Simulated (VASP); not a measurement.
# RbPd (F-43m) in VASP: further runs

The runs below take RbPd through single point, with PBEsol.

All numbers are computed with VASP 6.6.1; they aren't measurements. Logs are shortened: lines on timing, memory, paths and dates and some standing lists are left out, and cuts for length are marked.

## (1) The cell of the first run

The structure is cubic, space group F-43m (No. 216). The conventional cell has a = 6.473 Å, b = 6.473 Å, c = 6.473 Å, α = 90.00°, β = 90.00°, γ = 90.00°. Within 3.7 Å of Rb (site symmetry -43m) lie 4 Pd at 2.80 Å. Within 3.7 Å of Pd (site symmetry -43m) lie 4 Rb at 2.80 Å.

## (2) Single point, PBEsol, non-collinear spin, zero start, spin-orbit coupling

INCAR reads:

```
  PREC = Accurate
  ENCUT = 520
  EDIFF = 1E-6
  ISMEAR = 1
  SIGMA = 0.1
  LREAL = False
  LASPH = True
  NELM = 150
  ALGO = Normal
  ISIF = 2
  LWAVE = False
  LCHARG = False
  MAGMOM = 0 0 0 0 0 0
  LORBIT = 11
  LSORBIT = True
  GGA_COMPAT = False
  LORBMOM = True
  LMAXMIX = 4
  GGA = PS
  NBANDS = 31
```

KPOINTS reads:

```
regular mesh
0
Gamma
  6 6 6
```

POSCAR reads:

```
RbPd
1.0
    0.0000000000      3.2364828700      3.2364828700
    3.2364828700      0.0000000000      3.2364828700
    3.2364828700      3.2364828700      0.0000000000
Rb Pd
1 1
Direct
    0.0000000000      0.0000000000      0.0000000000
    0.7500000000      0.7500000000      0.7500000000
```

Potentials or basis: VASP PAW PBE potentials, release 64 (Rb_sv, Pd).

Started as:

```bash
> cat potpaw_PBE.64/Rb_sv/POTCAR potpaw_PBE.64/Pd/POTCAR > POTCAR
> mpirun -np 1 vasp_ncl > vasp.out
```

OUTCAR:

```text
PREC = Accurate
   ENCUT = 520
   EDIFF = 1E-6
   ISMEAR = 1
   LREAL = False
   LASPH = True
   NELM = 150
   ISIF = 2
   LORBIT = 11
   LSORBIT = True
   GGA = PS

 ion  position               nearest neighbor table
   1  0.000  0.000  0.000-   2 2.80   2 2.80   2 2.80   2 2.80
   2  0.750  0.750  0.750-   1 2.80   1 2.80   1 2.80   1 2.80

  LATTYP: Found a face centered cubic cell.
 ALAT       =     6.4729657400

  Lattice vectors:

 A1 = (   0.0000000000,   3.2364828700,   3.2364828700)
 A2 = (   3.2364828700,   0.0000000000,   3.2364828700)
 A3 = (   3.2364828700,   3.2364828700,   0.0000000000)

Analysis of symmetry for initial positions (statically):
=====================================================================
 Subroutine PRICEL returns:
 Original cell was already a primitive cell.

 Routine SETGRP: Setting up the symmetry group for a
 face centered cubic supercell.

 Subroutine GETGRP returns: Found 24 space group operations
 (whereof 24 operations were pure point group operations)
 out of a pool of 48 trial point group operations.

The static configuration has the point symmetry T_d .

Analysis of symmetry for dynamics (positions and initial velocities):
=====================================================================
 Subroutine PRICEL returns:
 Original cell was already a primitive cell.

 Routine SETGRP: Setting up the symmetry group for a
 face centered cubic supercell.

 Subroutine GETGRP returns: Found 24 space group operations
 (whereof 24 operations were pure point group operations)
 out of a pool of 48 trial point group operations.

The dynamic configuration has the point symmetry T_d .

Analysis of structural, dynamic, and magnetic symmetry:
=====================================================================
 Subroutine PRICEL returns:
 Original cell was already a primitive cell.

 Routine SETGRP: Setting up the symmetry group for a
 face centered cubic supercell.

 Subroutine GETGRP returns: Found 24 space group operations
 (whereof 24 operations were pure point group operations)
 out of a pool of 48 trial point group operations.

The overall configuration has the point symmetry T_d .

 Subroutine INISYM returns: Found 24 space group operations
 (whereof 24 operations are pure point group operations),
 and found     1 'primitive' translations
[... 920 lines left out ...]
      0.00000      0.00000      0.00000        -0.000000     -0.000000     -0.000000
      4.85472      4.85472      4.85472         0.000000      0.000000      0.000000
 -----------------------------------------------------------------------------------
    total drift:                                0.000000      0.000000      0.000000

  FREE ENERGIE OF THE ION-ELECTRON SYSTEM (eV)
  ---------------------------------------------------
  free  energy   TOTEN  =        -4.8780661511 eV

  energy  without entropy=       -4.8762557548  energy(sigma->0) =       -4.87746269

 orbital moment (x)

 # of ion     p       d       tot
 ----------------------------------------
  1         0.000   0.000   0.000
  2         0.000  -0.000  -0.000
 ----------------------------------------
            0.000  -0.000  -0.000

 orbital moment (y)

 # of ion     p       d       tot
 ----------------------------------------
  1        -0.000   0.000  -0.000
  2        -0.000  -0.000  -0.000
 ----------------------------------------
           -0.000  -0.000  -0.000

 orbital moment (z)

 # of ion     p       d       tot
 ----------------------------------------
  1         0.000   0.000   0.000
  2         0.000   0.000   0.000
 ----------------------------------------
            0.000   0.000   0.000

 Spin-Orbit-Coupling matrix elements

 Ion:    1  E_soc:     -0.0581726
 l=   1
     0.0000000    -0.0096554    -0.0096554
    -0.0096554     0.0000000    -0.0096554
    -0.0096554    -0.0096554     0.0000000
 l=   2
     0.0000000    -0.0000136     0.0000000    -0.0000136    -0.0000264
    -0.0000136     0.0000000    -0.0000198    -0.0000136    -0.0000066
     0.0000000    -0.0000198     0.0000000    -0.0000198     0.0000000
    -0.0000136    -0.0000136    -0.0000198     0.0000000    -0.0000066
    -0.0000264    -0.0000066     0.0000000    -0.0000066     0.0000000
 l=   3
     0.0000000     0.0000000     0.0000000     0.0000000     0.0000000     0.0000000     0.0000000
     0.0000000     0.0000000     0.0000000     0.0000000     0.0000000     0.0000000     0.0000000
     0.0000000     0.0000000     0.0000000     0.0000000     0.0000000     0.0000000     0.0000000
     0.0000000     0.0000000     0.0000000     0.0000000     0.0000000     0.0000000     0.0000000
     0.0000000     0.0000000     0.0000000     0.0000000     0.0000000     0.0000000     0.0000000
     0.0000000     0.0000000     0.0000000     0.0000000     0.0000000     0.0000000     0.0000000
     0.0000000     0.0000000     0.0000000     0.0000000     0.0000000     0.0000000     0.0000000

 Ion:    2  E_soc:     -0.0412893
 l=   1
     0.0000000    -0.0003481    -0.0003481
    -0.0003481     0.0000000    -0.0003481
    -0.0003481    -0.0003481     0.0000000
 l=   2
     0.0000000    -0.0013751     0.0000000    -0.0013751    -0.0051584
    -0.0013751     0.0000000    -0.0038688    -0.0013751    -0.0012896
     0.0000000    -0.0038688     0.0000000    -0.0038688     0.0000000
    -0.0013751    -0.0013751    -0.0038688     0.0000000    -0.0012896
    -0.0051584    -0.0012896     0.0000000    -0.0012896     0.0000000
 l=   3
     0.0000000     0.0000000     0.0000000     0.0000000     0.0000000     0.0000000     0.0000000
     0.0000000     0.0000000     0.0000000     0.0000000     0.0000000     0.0000000     0.0000000
     0.0000000     0.0000000     0.0000000     0.0000000     0.0000000     0.0000000     0.0000000
     0.0000000     0.0000000     0.0000000     0.0000000     0.0000000     0.0000000     0.0000000
     0.0000000     0.0000000     0.0000000     0.0000000     0.0000000     0.0000000     0.0000000
     0.0000000     0.0000000     0.0000000     0.0000000     0.0000000     0.0000000     0.0000000
     0.0000000     0.0000000     0.0000000     0.0000000     0.0000000     0.0000000     0.0000000

 total charge

# of ion       s       p       d       tot
------------------------------------------
    1        1.979   5.266   0.108   7.353
    2        0.339   0.070   8.965   9.373
--------------------------------------------------
tot          2.317   5.336   9.072  16.726

 magnetization (x)

# of ion       s       p       d       tot
------------------------------------------
    1       -0.000   0.000  -0.000  -0.000
    2        0.000   0.000   0.000   0.000
--------------------------------------------------
tot         -0.000   0.000  -0.000  -0.000

 magnetization (y)

# of ion       s       p       d       tot
------------------------------------------
    1        0.000   0.000   0.000   0.000
    2        0.000   0.000   0.000   0.000
--------------------------------------------------
tot          0.000   0.000   0.000   0.000

 magnetization (z)

# of ion       s       p       d       tot
------------------------------------------
    1       -0.000   0.000  -0.000  -0.000
    2        0.000  -0.000  -0.000  -0.000
--------------------------------------------------
tot         -0.000   0.000  -0.000  -0.000
```

OSZICAR:

```text
N       E                     dE             d eps       ncg     rms          rms(c)
DAV:   1     0.111972288261E+03    0.11197E+03   -0.86291E+03  1364   0.109E+03
DAV:   2     0.164012294130E+01   -0.11033E+03   -0.10292E+03  1572   0.235E+02
DAV:   3    -0.502884808195E+01   -0.66690E+01   -0.66162E+01  1981   0.518E+01
DAV:   4    -0.526881934547E+01   -0.23997E+00   -0.23876E+00  1906   0.733E+00
DAV:   5    -0.527415625442E+01   -0.53369E-02   -0.53367E-02  1852   0.919E-01    0.590E+00
DAV:   6    -0.490574635536E+01    0.36841E+00   -0.15471E+00  1576   0.902E+00    0.444E+00
DAV:   7    -0.488535501846E+01    0.20391E-01   -0.14799E-01  1910   0.285E+00    0.246E+00
DAV:   8    -0.487772472933E+01    0.76303E-02   -0.14521E-02  1674   0.897E-01    0.780E-01
DAV:   9    -0.487798434668E+01   -0.25962E-03   -0.21850E-03  2031   0.267E-01    0.220E-01
DAV:  10    -0.487801239848E+01   -0.28052E-04   -0.32229E-04  1623   0.135E-01    0.604E-02
DAV:  11    -0.487805571576E+01   -0.43317E-04   -0.15346E-04  1874   0.754E-02    0.152E-02
DAV:  12    -0.487806451879E+01   -0.88030E-05   -0.15060E-05  1708   0.270E-02    0.755E-03
DAV:  13    -0.487806598489E+01   -0.14661E-05   -0.24777E-06  1811   0.865E-03    0.407E-03
DAV:  14    -0.487806615109E+01   -0.16620E-06   -0.18648E-07  1180   0.273E-03
   1 F= -.48780662E+01 E0= -.48774627E+01  d E =-.181040E-02  mag=     0.0000    -0.0000    -0.0000
```

stdout:

```text
POSCAR found type information on POSCAR RbPd
 POSCAR found :  2 types and       2 ions
 scaLAPACK will be used
 -----------------------------------------------------------------------------
|                                                                             |
|                                                                             |
|     You enforced a specific xc type in the INCAR file but a different       |
|     I HOPE YOU KNOW WHAT YOU ARE DOING!                                     |
|                                                                             |
 -----------------------------------------------------------------------------

 LDA part: xc-table for (Slater+PW92), standard interpolation
 POSCAR, INCAR and KPOINTS ok, starting setup
 FFT: planning ... GRIDC
 FFT: planning ... GRID_SOFT
 FFT: planning ... GRID
 WAVECAR not read
 entering main loop
```

Run time: 1.9 min. Hardware: 1 thread of Intel Xeon Platinum 8375C at 2.90GHz (Ice Lake), shared host; peak memory 0.41 GiB.

What came out:

| Quantity | Value |
| --- | --- |
| Free energy | -4.8781 eV |
| Pressure | 3.0 GPa |
| Net moment | 0.00 μB per cell |
| Valence electrons inside the program's atomic spheres | Rb 7.35; Pd 9.37 |

Moments on the atoms (μB; x, y, z):
```
Rb  0.00 0.00 0.00
Pd  0.00 0.00 0.00
```

Caveat: the cell stands under pressure; the PAW data sets were made with another functional, which shifts forces and pressure a little.

## (3) Single point, PBEsol, non-collinear spin, zero start, spin-orbit coupling

INCAR reads:

```
SYSTEM = RbPd
ALGO = Fast
EDIFF = 1E-7
ENCUT = 520
GGA = PS
GGA_COMPAT = .False.
ISIF = 2
ISMEAR = 1
LASPH = .True.
LCHARG = .False.
LMAXMIX = 4
LORBIT = 11
LORBMOM = .True.
LREAL = .False.
LSORBIT = .True.
LWAVE = .False.
MAGMOM = 0 0 0 0 0 0
NBANDS = 31
NELM = 150
PREC = Accurate
SIGMA = 0.1
```

KPOINTS reads:

```
k-points
0
Gamma
  6 6 6
  0 0 0
```

POSCAR is that of step 2.

Potentials or basis: VASP PAW PBE potentials, release 64 (Rb_sv, Pd).

Started as:

```bash
> cat potpaw_PBE.64/Rb_sv/POTCAR potpaw_PBE.64/Pd/POTCAR > POTCAR
> mpirun -np 1 vasp_ncl > vasp.out
```

OUTCAR:

```text
SYSTEM = RbPd
   EDIFF = 1E-7
   ENCUT = 520
   GGA = PS
   ISIF = 2
   ISMEAR = 1
   LASPH = .True.
   LORBIT = 11
   LREAL = .False.
   LSORBIT = .True.
   NELM = 150
   PREC = Accurate

 ion  position               nearest neighbor table
   1  0.000  0.000  0.000-   2 2.80   2 2.80   2 2.80   2 2.80
   2  0.750  0.750  0.750-   1 2.80   1 2.80   1 2.80   1 2.80

  LATTYP: Found a face centered cubic cell.
 ALAT       =     6.4729657400

  Lattice vectors:

 A1 = (   0.0000000000,   3.2364828700,   3.2364828700)
 A2 = (   3.2364828700,   0.0000000000,   3.2364828700)
 A3 = (   3.2364828700,   3.2364828700,   0.0000000000)

Analysis of symmetry for initial positions (statically):
[... 1040 lines left out ...]
     0.0000000     0.0000000     0.0000000     0.0000000     0.0000000     0.0000000     0.0000000
     0.0000000     0.0000000     0.0000000     0.0000000     0.0000000     0.0000000     0.0000000
     0.0000000     0.0000000     0.0000000     0.0000000     0.0000000     0.0000000     0.0000000
     0.0000000     0.0000000     0.0000000     0.0000000     0.0000000     0.0000000     0.0000000
     0.0000000     0.0000000     0.0000000     0.0000000     0.0000000     0.0000000     0.0000000
     0.0000000     0.0000000     0.0000000     0.0000000     0.0000000     0.0000000     0.0000000

 total charge

# of ion       s       p       d       tot
------------------------------------------
    1        1.979   5.266   0.108   7.353
    2        0.339   0.070   8.965   9.373
--------------------------------------------------
tot          2.317   5.336   9.072  16.726

 magnetization (x)

# of ion       s       p       d       tot
------------------------------------------
    1        0.000   0.000   0.000   0.000
    2        0.000   0.000  -0.000  -0.000
--------------------------------------------------
tot          0.000   0.000  -0.000  -0.000

 magnetization (y)

# of ion       s       p       d       tot
------------------------------------------
    1        0.000   0.000   0.000   0.000
    2        0.000   0.000   0.000   0.000
--------------------------------------------------
tot          0.000   0.000   0.000   0.000

 magnetization (z)

# of ion       s       p       d       tot
------------------------------------------
    1       -0.000  -0.000  -0.000  -0.000
    2        0.000   0.000  -0.000  -0.000
--------------------------------------------------
tot          0.000  -0.000  -0.000  -0.000
```

It took 3.1 min on 1 thread of Intel Xeon Platinum 8375C at 2.90GHz (Ice Lake), shared host; peak memory 0.41 GiB.

Results:

```
Free energy                                           : -4.8781 eV
Pressure                                              : 3.0 GPa
Net moment                                            : 0.00 μB per cell
Valence electrons inside the program's atomic spheres : Rb 7.35; Pd 9.37
```

Moments on the atoms (μB; x, y, z):
```
Rb  0.00 0.00 0.00
Pd  0.00 0.00 0.00
```

Caveat: the PAW data sets were made with another functional, which shifts forces and pressure a little.
